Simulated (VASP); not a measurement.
A run of VASP 6.6.1:

POSCAR

```
CaMg
1.0
    3.6681200000      0.0000000000      0.0000000000
   -1.8340600000      3.1766800000      0.0000000000
    0.0000000000      0.0000000000      5.6223000000
Ca Mg
1 1
Direct
    0.0000000000      0.0000000000      0.5000000000
    0.6666666667      0.3333333333      0.0000000000
```

Contents of INCAR.step1:

```
SYSTEM = CaMg
PREC = Accurate
ENCUT = 660
ISMEAR = -1
SIGMA = 0.1
LREAL = .False.
LASPH = .True.
NELM = 120
NBANDS = 13
GGA = PE
ALGO = Normal
EDIFF = 1E-5
LWAVE = .True.
LCHARG = .False.
GGA_COMPAT = .False.
```

INCAR.step2

```
SYSTEM = CaMg
PREC = Accurate
ENCUT = 660
EDIFF = 1E-6
ISMEAR = -1
SIGMA = 0.1
LREAL = .False.
LASPH = .True.
NELM = 120
ALGO = Normal
ISIF = 2
LWAVE = .False.
LCHARG = .False.
METAGGA = R2SCAN
LMIXTAU = .True.
NBANDS = 13
ISTART = 1
GGA_COMPAT = .False.
```

KPOINTS

```
Automatic mesh
0
Gamma
  9 9 5
  0 0 0
```

Potentials or basis: VASP PAW PBE potentials, release 64 (Ca_sv, Mg).

The run is started by

```bash
$ cat potpaw_PBE.64/Ca_sv/POTCAR potpaw_PBE.64/Mg/POTCAR > POTCAR
$ cp INCAR.step1 INCAR
$ mpirun -np 1 vasp_std > vasp.out
$ cp INCAR.step2 INCAR
$ mpirun -np 1 vasp_std > vasp.out
```

Hardware: 1 thread of Intel Xeon 8259CL, on a shared host.

Task: Estimate the wall time of this run.

Result: Wall time 4 min on 1 thread of Intel Xeon 8259CL, with other jobs on the host, peak memory 0.25 GiB. Counts: k points 36.
